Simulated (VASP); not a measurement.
**Ta4Co7Si3W2: single point with PBE**

System: Ta4Co7Si3W2.

```
CELL_PARAMETERS angstrom
5.85366 -0.01501 -0.07213
-0.01501 6.04779 0.08764
-0.07213 0.08764 6.31424
ATOMIC_POSITIONS crystal
Co 0.61156 0.65616 0.59023
Co 0.34560 0.59291 0.99379
Co 0.31139 0.93421 0.84693
Co 0.54988 0.03393 0.51033
Co 0.93654 0.11613 0.68268
Co 0.54585 0.36867 0.79104
Co 0.85742 0.99581 0.27105
Ta 0.79343 0.37975 0.40731
Ta 0.70274 0.82326 0.90273
Ta 0.45040 0.15913 0.12526
Ta 0.26217 0.37270 0.44380
Si 0.16588 0.93014 0.48423
Si 0.52091 0.75788 0.27296
Si 0.04918 0.66062 0.19034
W 0.99245 0.25121 0.01119
W 0.04330 0.58557 0.76397
```

* Program: VASP 6.6.1
* Task: single point
* Functional: PBE
* Potentials or basis: VASP PAW PBE potentials, release 64 (Co, Ta_pv, Si, W_sv)
* Cutoff: 520 eV
* k mesh: 4 × 4 × 4
* Occupations: fermi-dirac, width 0.2137 eV
* Spin: no spin polarisation
* Dipole correction: no
* Further INCAR settings: LREAL = Auto; ALGO = Normal; EDIFF = 1e-06; NBANDS = 88

| Property | Result |
| --- | --- |
| Pressure | 10.0 GPa |
| Largest force | 3.152 eV/Å |
| Band gap on the k mesh | zero (an odd number of electrons rules out a gap without spin polarisation) |

Forces on the atoms (eV/Å):
```
Co  -0.680  0.235 -0.083
Co   1.280 -1.739  2.296
Co  -1.565  1.453 -1.593
Co  -0.810  0.668  1.120
Co  -0.577 -0.299 -0.601
Co   1.011 -2.635 -0.019
Co   0.191 -1.431  0.090
Ta  -1.541  0.326 -0.389
Ta   1.429  1.528  1.269
Ta   0.646  0.914 -0.569
Ta   1.003  1.011  0.726
Si   1.153 -0.706  0.137
Si  -0.323 -0.883 -0.258
Si  -0.766  0.888 -0.547
W    0.039  0.241  1.239
W   -0.490  0.429 -2.820
```

Stress tensor (GPa, compression positive):
```
 7.04 -5.01 -2.08
-5.01  7.78  1.49
-2.08  1.49 15.15
```

Levels at points of the mesh, in eV from the Fermi level:
```
           k point  band 72  band 73  band 74  band 75  band 76  band 77
(0.00, 0.00, 0.00)    -0.24    -0.19    -0.12     0.09     0.20     0.45
(0.50, 0.00, 0.00)    -0.29    -0.14    -0.11     0.17     0.22     0.41
(0.00, 0.50, 0.00)    -0.33    -0.13    -0.07     0.10     0.24     0.44
(0.50, 0.50, 0.00)    -0.25    -0.15    -0.13     0.13     0.19     0.21
(0.00, 0.00, 0.50)    -0.20    -0.06     0.06     0.10     0.19     0.23
(0.50, 0.00, 0.50)    -0.27    -0.19    -0.06     0.00     0.12     0.31
(0.00, 0.50, 0.50)    -0.24    -0.18    -0.07     0.09     0.31     0.39
(0.50, 0.50, 0.50)    -0.20    -0.07     0.09     0.20     0.25     0.38
```

Run time: 29 min on 1 thread of Intel(R) Xeon(R) 6975P-C (Granite Rapids) (shared host), peak memory 0.61 GiB.

Caveat: the atoms stand as in a frame of molecular dynamics; spin-orbit coupling is left out, which moves the levels of the heavy elements; the run has no spin polarisation. Spin polarisation is off, so any magnetic state and its effect on volume and gap are missing.
